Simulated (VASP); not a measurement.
Runs of VASP 6.6.1 on TiB2. The structure is that of space group P6/mmm (No. 191), or close to it. The cells are those of the table. 

```csv
cell,cutoff (eV),gap on the mesh (eV),pressure (GPa)
"a = 3.089, b = 3.089, c = 3.292 Å, angles 90.0, 90.0, 120.0°, 3 atoms",420,none,-17.9
"a = 3.030, b = 3.003, c = 3.229 Å, angles 89.6, 88.8, 119.1°, 3 atoms",520,none,(a)
"a = 2.988, b = 2.988, c = 3.185 Å, angles 90.0, 90.0, 120.0°, 3 atoms",420,none,5.9
"a = 3.029, b = 3.029, c = 3.261 Å, angles 90.0, 90.0, 120.0°, 3 atoms",420,none,-7.0
```

Alike in all rows: task electric field gradients; level PBEsol; potentials or basis VASP PAW PBE potentials, release 64 (Ti_sv, B); no spin polarisation; k mesh 14 × 14 × 11; smearing fermi-dirac 0.03 eV.

**Question.** Fill in the values left out.

**Answer.** (a) -4.5.

Caveats: the PAW data sets were made with another functional, which shifts forces and pressure a little; the cell stands under tension (at least some runs); the stress differs along the axes, from 2 to 8 GPa (at least some runs); the stress differs along the axes, from -11 to -5 GPa (at least some runs).

A gap of «none» marks levels without a gap at the run's occupations.

Timing: 4 timed runs behind this (inputs of 3 atoms) needed 31 s to 4.5 min of wall time each, on one MPI rank of Intel Xeon (Emerald Rapids) or Intel Xeon 8481C. Launch command: `mpirun -np 1 vasp_std > vasp.out`. The hosts were shared with other jobs, which can slow a run.
